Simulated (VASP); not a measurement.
# GaN in VASP: single point with PBEsol+D4

Aim: the single point of GaN with PBEsol+D4.

Program: VASP 6.6.1. These are calculated values, not measurements. Logs are shortened: lines on timing, memory, paths and dates and some standing lists are left out, and cuts for length are marked.

## 1. The cell of the first run

The cell holds a slab with vacuum, 2 atoms: a = 3.189 Å, b = 3.189 Å, c = 21.400 Å, α = 90.00°, β = 90.00°, γ = 120.00°.

## 2. Single point, PBEsol+D4

Input file INCAR:

```
SYSTEM = GaN
ALGO = Normal ; DIPOL = 0.5 0.5 0.647
EDIFF = 1E-6 ; ENCUT = 520
GGA = PS ; GGA_COMPAT = .False.
IDIPOL = 3 ; ISIF = 2
ISMEAR = 0 ; IVDW = 13
LASPH = .True. ; LCHARG = .False.
LDIPOL = .True. ; LREAL = .False.
LWAVE = .False. ; NBANDS = 16
NELM = 120 ; NELMDL = -8
PREC = Accurate ; SIGMA = 0.04
```

Input file KPOINTS:

```
k-points
0
Gamma
  12 12 1
  0 0 0
```

Input file POSCAR:

```
GaN
1.0
    3.1894747146      0.0000000000      0.0000000000
   -1.5947373573      2.7621661276      0.0000000000
    0.0000000000      0.0000000000     21.4000000000
Ga N
1 1
Direct
    0.3333333333      0.6666666667      0.6469416005
    0.0000000000      0.0000000000      0.6479338458
```

Potentials or basis: VASP PAW PBE potentials, release 64 (Ga_d, N).

Run with:

```
> cat potpaw_PBE.64/Ga_d/POTCAR potpaw_PBE.64/N/POTCAR > POTCAR
> mpirun -np 1 vasp_std > vasp.out
```

OUTCAR:

```text
SYSTEM = GaN
   EDIFF = 1E-6
   ENCUT = 520
   GGA = PS
   ISIF = 2
   ISMEAR = 0
   IVDW = 13
   LASPH = .True.
   LREAL = .False.
   NELM = 120
   NELMDL = -8
   PREC = Accurate

 ion  position               nearest neighbor table
   1  0.333  0.667  0.647-   2 1.84   2 1.84   2 1.84
   2  0.000  0.000  0.648-   1 1.84   1 1.84   1 1.84

  LATTYP: Found a hexagonal cell.
 ALAT       =     3.1894747146
 C/A-ratio  =     6.7095687895

  Lattice vectors:

 A1 = (   3.1894747146,   0.0000000000,   0.0000000000)
 A2 = (  -1.5947373573,   2.7621661276,   0.0000000000)
 A3 = (   0.0000000000,   0.0000000000,  21.4000000000)

Analysis of symmetry for initial positions (statically):
=====================================================================
 Subroutine PRICEL returns:
 Original cell was already a primitive cell.

 Routine SETGRP: Setting up the symmetry group for a
 hexagonal supercell.

 Subroutine GETGRP returns: Found  6 space group operations
 (whereof  6 operations were pure point group operations)
 out of a pool of 24 trial point group operations.

The static configuration has the point symmetry C_3v.

Analysis of symmetry for dynamics (positions and initial velocities):
=====================================================================
 Subroutine PRICEL returns:
 Original cell was already a primitive cell.

 Routine SETGRP: Setting up the symmetry group for a
 hexagonal supercell.

 Subroutine GETGRP returns: Found  6 space group operations
 (whereof  6 operations were pure point group operations)
 out of a pool of 24 trial point group operations.

The dynamic configuration has the point symmetry C_3v.

 Subroutine INISYM returns: Found  6 space group operations
 (whereof  6 operations are pure point group operations),
 and found     1 'primitive' translations

----------------------------------------------------------------------------------------

                                     Primitive cell

  volume of cell :     188.5310

  direct lattice vectors                    reciprocal lattice vectors
     3.189474715  0.000000000  0.000000000     0.313531252  0.181017353  0.000000000
    -1.594737357  2.762166128  0.000000000     0.000000000  0.362034705  0.000000000
     0.000000000  0.000000000 21.400000000     0.000000000  0.000000000  0.046728972

  length of vectors
     3.189474715  3.189474715 21.400000000     0.362034705  0.362034705  0.046728972

  position of ions in fractional coordinates (direct lattice)
     0.333333333  0.666666667  0.646941600
     0.000000000  0.000000000  0.647933846

  ion indices of the primitive-cell ions
   primitive index   ion index
                 1           1
                 2           2

----------------------------------------------------------------------------------------

 KPOINTS: k-points

Automatic generation of k-mesh.
 Grid dimensions read from file:
 generate k-points for:   12   12    1

 Generating k-lattice:

  Cartesian coordinates                     Fractional coordinates (reciprocal lattice)
     0.026127604  0.015084779  0.000000000     0.083333333  0.000000000  0.000000000
     0.000000000  0.030169559  0.000000000     0.000000000  0.083333333  0.000000000
     0.000000000  0.000000000  0.046728972     0.000000000  0.000000000  1.000000000

  Length of vectors
     0.030169559  0.030169559  0.046728972

  Shift w.r.t. Gamma in fractional coordinates (k-lattice)
     0.000000000  0.000000000  0.000000000

 Subroutine IBZKPT returns following result:
 ===========================================

 Found     19 irreducible k-points:

 Following reciprocal coordinates:
            Coordinates               Weight
  0.000000  0.000000  0.000000      1.000000
  0.083333  0.000000  0.000000      6.000000
  0.166667 -0.000000  0.000000      6.000000
  0.250000  0.000000  0.000000      6.000000
  0.333333  0.000000  0.000000      6.000000
  0.416667 -0.000000  0.000000      6.000000
[... 11 lines left out ...]
  0.333333  0.250000  0.000000     12.000000
  0.333333  0.333333  0.000000      2.000000
   k-points           NKPTS =     19   k-points in BZ     NKDIM =     19   number of bands    NBANDS=     16
   number of dos      NEDOS =    301   number of ions     NIONS =      2
   total plane-waves  NPLWV =  92160
   dimension x,y,z NGX =    24 NGY =   24 NGZ =  160
   dimension x,y,z NGXF=    48 NGYF=   48 NGZF=  320
   ions per type =               1   1
   NGX,Y,Z   is equivalent  to a cutoff of  12.51, 12.51, 12.43 a.u.
   NGXF,Y,Z  is equivalent  to a cutoff of  25.02, 25.02, 24.86 a.u.
 SYSTEM =  GaN
   PREC   = accura    normal or accurate (medium, high low for compatibility)
   ISTART =      0    job   : 0-new  1-cont  2-samecut
   ICHARG =      2    charge: 1-file 2-atom 10-const
   ISPIN  =      1    spin polarized calculation?
   LNONCOLLINEAR =      F non collinear calculations
   LSORBIT =      F    spin-orbit coupling
   LASPH  =      T    aspherical Exc in radial PAW
   ENCUT  =  520.0 eV  38.22 Ry    6.18 a.u.   5.93  5.93 39.79*2*pi/ulx,y,z
   NELM   =    120;   NELMIN=  2; NELMDL= -8     # of ELM steps
   EDIFF  = 0.1E-05   stopping-criterion for ELM
   LREAL  =      F    real-space projection
   EDIFFG = 0.1E-04   stopping-criterion for IOM
   NSW    =      0    number of steps for IOM
   IBRION =     -1    ionic relax: 0-MD 1-quasi-New 2-CG
   NFREE  =      0    steps in history (QN), initial steepest desc. (CG)
   ISIF   =      2    stress and relaxation
   ISYM   =      2    0-nonsym 1-usesym 2-fastsym
   POTIM  = 0.5000    time-step for ionic-motion
   TEBEG  =    0.0;   TEEND  =   0.0 temperature during run
   PSTRESS=    0.0 pullay stress
   NELECT =      18.0000    total number of electrons
   NUPDOWN=      -1.0000    fix difference up-down
   EMIN   =  10.00;   EMAX   =-10.00  energy-range for DOS
   EFERMI =   0.00;   METHOD = LEGACY
   ISMEAR =     0;   SIGMA  =   0.04  broadening in eV -4-tet -1-fermi 0-gaus
   EFERMI_NEDOS =   21; number of points for ismear=-14 and -15
   IALGO  =     38    algorithm
   IMIX   =      4    mixing-type and parameters
     AMIX     =   0.40;   BMIX     =  1.00
     AMIX_MAG =   1.60;   BMIX_MAG =  1.00
  volume/ion in A,a.u.               =      94.27       636.13
  Fermi-wavevector in a.u.,A,eV,Ry     =   0.748235  1.413959  7.617301  0.559856
  Thomas-Fermi vector in A             =   1.844476
   LORBIT       =      0    0 simple, 1 ext, 2 COOP (PROOUT), +10 PAW based schemes
   GGA     = PS    functional components
   LHFCALC =     F    Hartree Fock is set to
   AEXX    =    0.0000 exact exchange contribution
   IVDW    =    13    specifies the selected vdW correction
   LEPSILON=     F    determine dielectric tensor
   LRPA    =     F    only Hartree local field effects (RPA)
 non-spin polarized calculation
 Gauss-broadening in eV      SIGMA  =   0.04
  energy-cutoff  :      520.00
  volume of cell :      188.53
 maximum number of plane-waves:      5120
 NGX is ok and might be reduce to    24
   NGX = 11   NGY = 11   NGZ = 79

 dipolmoment           0.000000      0.000000     -0.000000 electrons x Angstroem

 number of electron      17.9999995 magnetization

 dipolmoment           0.000000      0.000000      0.006138 electrons x Angstroem

 Free energy of the ion-electron system (eV)
  ---------------------------------------------------
  ext. energy  EPLUGINS =         0.00000000
  ---------------------------------------------------
  free energy    TOTEN  =       -12.25341262 eV

  energy without entropy =      -12.25341262  energy(sigma->0) =      -12.25341262

 E-fermi :  -3.9660     XC(G=0):  -2.0795

 val. band max:       -4.1541568247   @ k =   0.3333   0.3333   0.0000
 cond. band min:      -1.8564061562   @ k =   0.0000   0.0000   0.0000
 fundamental gap:      2.2977506685
 Fermi energy:        -3.9659569190

 k-point     1 :       0.0000    0.0000    0.0000
  band No.  band energies     occupation
      1     -19.4861      2.00000
      2     -17.4775      2.00000
      3     -17.4775      2.00000
      4     -17.1964      2.00000
      5     -17.1964      2.00000
      6     -16.5318      2.00000
[... 8 lines left out ...]
     15       2.9789      0.00000
     16       3.3177      0.00000

 k-point     2 :       0.0833    0.0000    0.0000
  band No.  band energies     occupation
      1     -19.4299      2.00000
      2     -17.4804      2.00000
      3     -17.4567      2.00000
      4     -17.2057      2.00000
      5     -17.1977      2.00000
      6     -16.4960      2.00000
[... 8 lines left out ...]
     15       3.1348      0.00000
     16       3.3851      0.00000

 k-point     3 :       0.1667   -0.0000    0.0000
  band No.  band energies     occupation
      1     -19.2801      2.00000
      2     -17.4811      2.00000
      3     -17.3987      2.00000
      4     -17.2306      2.00000
      5     -17.2013      2.00000
      6     -16.3826      2.00000
[... 8 lines left out ...]
     15       3.5618      0.00000
     16       3.5893      0.00000

 k-point     4 :       0.2500    0.0000    0.0000
  band No.  band energies     occupation
      1     -19.0905      2.00000
      2     -17.4640      2.00000
      3     -17.3174      2.00000
      4     -17.2638      2.00000
      5     -17.2062      2.00000
      6     -16.1739      2.00000
[... 8 lines left out ...]
     15       3.9432      0.00000
     16       4.0997      0.00000

 k-point     5 :       0.3333    0.0000    0.0000
  band No.  band energies     occupation
      1     -18.9280      2.00000
      2     -17.4261      2.00000
      3     -17.2961      2.00000
      4     -17.2344      2.00000
      5     -17.2100      2.00000
      6     -15.8606      2.00000
[... 8 lines left out ...]
     15       4.5811      0.00000
     16       4.6337      0.00000

 k-point     6 :       0.4167   -0.0000    0.0000
  band No.  band energies     occupation
      1     -18.8315      2.00000
      2     -17.3874      2.00000
      3     -17.3190      2.00000
      4     -17.2158      2.00000
      5     -17.1686      2.00000
      6     -15.5140      2.00000
[... 8 lines left out ...]
     15       5.3821      0.00000
     16       5.5405      0.00000
[... 172 lines left out ...]
 k-point    16 :       0.4167    0.1667    0.0000
  band No.  band energies     occupation
      1     -18.7533      2.00000
      2     -17.4072      2.00000
      3     -17.3190      2.00000
      4     -17.2336      2.00000
      5     -17.1494      2.00000
      6     -15.1709      2.00000
[... 8 lines left out ...]
     15       6.5115      0.00000
     16       6.5983      0.00000

 k-point    17 :       0.2500    0.2500    0.0000
  band No.  band energies     occupation
      1     -18.7732      2.00000
      2     -17.4385      2.00000
      3     -17.3074      2.00000
      4     -17.2370      2.00000
      5     -17.1657      2.00000
      6     -15.3309      2.00000
[... 8 lines left out ...]
     15       5.5256      0.00000
     16       5.6505      0.00000

 k-point    18 :       0.3333    0.2500    0.0000
  band No.  band energies     occupation
      1     -18.7251      2.00000
      2     -17.4265      2.00000
      3     -17.3114      2.00000
      4     -17.2460      2.00000
      5     -17.1534      2.00000
      6     -15.0665      2.00000
[... 8 lines left out ...]
     15       6.4353      0.00000
     16       6.5236      0.00000

 k-point    19 :       0.3333    0.3333    0.0000
  band No.  band energies     occupation
      1     -18.7045      2.00000
      2     -17.4285      2.00000
      3     -17.3087      2.00000
      4     -17.2535      2.00000
      5     -17.1532      2.00000
      6     -14.9568      2.00000
[... 8 lines left out ...]
     15       7.2305      0.00000
     16       7.5623      0.00000

------------------------ aborting loop because EDIFF is reached ----------------------------------------

 vacuum level on the upper side and lower side of the slab       (xc-potential included)        -0.059        -0.184

  DFT-D4 for vdW energy calculation

  Edisp (eV):   -0.15035

  FORCE on cell =-STRESS in cart. coord.  units (eV):
  Direction    XX          YY          ZZ          XY          YZ          ZX
  --------------------------------------------------------------------------------------
  -------------------------------------------------------------------------------------
  Total      -0.53847    -0.53847    -0.01664     0.00000     0.00000     0.00000
  in kB      -4.57607    -4.57607    -0.14144     0.00000     0.00000     0.00000
  external pressure =       -3.10 kB  Pullay stress =        0.00 kB

 VOLUME and BASIS-vectors are now :
 -----------------------------------------------------------------------------
  energy-cutoff  :      520.00
  volume of cell :      188.53
      direct lattice vectors                 reciprocal lattice vectors
     3.189474715  0.000000000  0.000000000     0.313531252  0.181017353  0.000000000
    -1.594737357  2.762166128  0.000000000     0.000000000  0.362034705  0.000000000
     0.000000000  0.000000000 21.400000000     0.000000000  0.000000000  0.046728972

 POSITION                                       TOTAL-FORCE (eV/Angst)
 -----------------------------------------------------------------------------------
     -0.00000      1.84144     13.84455         0.000000      0.000000      0.082924
      0.00000      0.00000     13.86578        -0.000000     -0.000000     -0.082924
 -----------------------------------------------------------------------------------
    total drift:                               -0.000006      0.000004      0.000110

  FREE ENERGIE OF THE ION-ELECTRON SYSTEM (eV)
  ---------------------------------------------------
  free  energy   TOTEN  =       -12.4037582104 eV

  energy  without entropy=      -12.4037582104  energy(sigma->0) =      -12.40375821

 vacuum level on the upper side and lower side of the slab         1.171         1.043
```

Wall time 2.1 min (1 thread of Intel Xeon 8481C, shared host); peak memory 0.3 GiB.

Results:

| Item | Value |
| --- | --- |
| Free energy | -12.4038 eV |
| Largest force | 0.083 eV/Å |
| Band gap on the k mesh | 2.30 eV (least direct gap 2.57 eV) |
| Dispersion energy per atom | -0.075 eV |

Forces on the atoms (eV/Å):
```
Ga   0.000  0.000  0.083
N    0.000  0.000 -0.083
```

Caveat: the PAW data sets were made with another functional, which shifts forces and pressure a little.
